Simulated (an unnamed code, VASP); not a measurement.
# BeZn2S2O: VASP beside the unnamed code

```
Be Zn S O
1.0
     0.00000    4.34498    0.00000
     0.00000    0.00000    7.76048
     8.68996    0.00000    0.00000
Be Zn S O
2 4 4 2
Direct
  0.00000 0.00000 0.50000
  0.00000 0.00000 0.00000
  0.50000 0.00000 0.00000
  0.50000 0.00000 0.50000
  0.00000 0.00000 0.25000
  0.00000 0.00000 0.75000
  0.00000 0.76553 0.00000
  0.00000 0.76553 0.50000
  0.00000 0.23447 0.00000
  0.00000 0.23447 0.50000
  0.50000 0.00000 0.25000
  0.50000 0.00000 0.75000
```

Alike in both runs: task single point; functional PBE; k mesh 4 × 2 × 2; occupations gaussian, width 0.1 eV; no spin polarisation.

|  | VASP | unnamed code |
| --- | --- | --- |
| version | VASP 6.6.1 | unnamed code |
| potentials or method | VASP PAW PBE potentials, release 64 (Be, Zn, S, O) | scalar-relativistic, plane waves, PAW |
| plane-wave cutoff (eV) | 600 | 420 |
| valence electrons in the cell | 88 | 88 |

VASP gave:

* gap on the k mesh at the Fermi level (eV): 1.51
* least direct gap on the mesh (eV): 1.51
* pressure (GPa): 0.1
* traceless stress, the component that is largest in VASP (GPa): -0.16
* rms of the force components (eV/Å): 0.009

Task: Estimate the unnamed code's values.

Result: gap on the k mesh at the Fermi level (eV): 1.50; least direct gap on the mesh (eV): 1.50; pressure (GPa): 0.0; traceless stress, the component that is largest in VASP (GPa): 0.01; rms of the force components (eV/Å): 0.003.

Atom by atom the forces differ by 0.006 eV/Å (rms over components). With one functional, cell and mesh, what is left measures potentials, basis and numerics.

Time and hardware:

|  | VASP | unnamed code |
| --- | --- | --- |
| wall time | not given | 22 s |
| run on | 1 core | 1 thread |
| processor | virtual AMD Turin | Intel Xeon at 2.7 GHz |
| launch command | `mpirun -np 1 vasp_std > vasp.out` | `dft run input.yaml --threads 1 --pin off --max-ram 2560MiB --backend cpu --events-out ev --progress --plain --runs-dir out` |

Each run was timed once on a shared host, so it is rough. A time includes anything else that the run computed. The unnamed code was a development build.
